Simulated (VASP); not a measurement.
In3Se, 4 atoms in the cell. Symmetry: Pm-3m, No. 221, cubic system. Conventional cell: a = 4.800 Å, b = 4.800 Å, c = 4.800 Å, α = 90.00°, β = 90.00°, γ = 90.00°. Within 4.5 Å of Se (site symmetry m-3m) lie 12 In at 3.39 Å. In (site symmetry 4/mmm) has 4 Se at 3.39 Å and 8 In at 3.39 Å within 4.5 Å. 

```yaml
Program: VASP 6.6.1
Task: relaxation of cell and atoms
Functional: PBE
Potentials_or_basis: VASP PAW PBE potentials, release 64 (Se, In_d)
Cutoff: 500 eV
k_mesh: 4 × 4 × 4
Occupations: fermi-dirac, width 0.1 eV
Spin: no spin polarisation
Dipole_correction: no
Further_INCAR_settings: ALGO = Normal; EDIFF = 1e-07; IBRION = 2; EDIFFG = -0.03; NSW = 80; ISIF = 3
```

Potentials or basis: VASP PAW PBE potentials, release 64 (Se, In_d).

Run with:

```sh
$ cat potpaw_PBE.64/Se/POTCAR potpaw_PBE.64/In_d/POTCAR > POTCAR
$ mpirun -np 1 vasp_std > vasp.out
```

Hardware: 1 thread of Intel Xeon 8481C, with other jobs on the host.

Q: How long does it take, and how much memory?

A: Wall time 32 s on 1 thread of Intel Xeon 8481C, with other jobs on the host, peak memory 0.2 GiB. Counts: scf iterations 13, k points 10, ion steps 1.
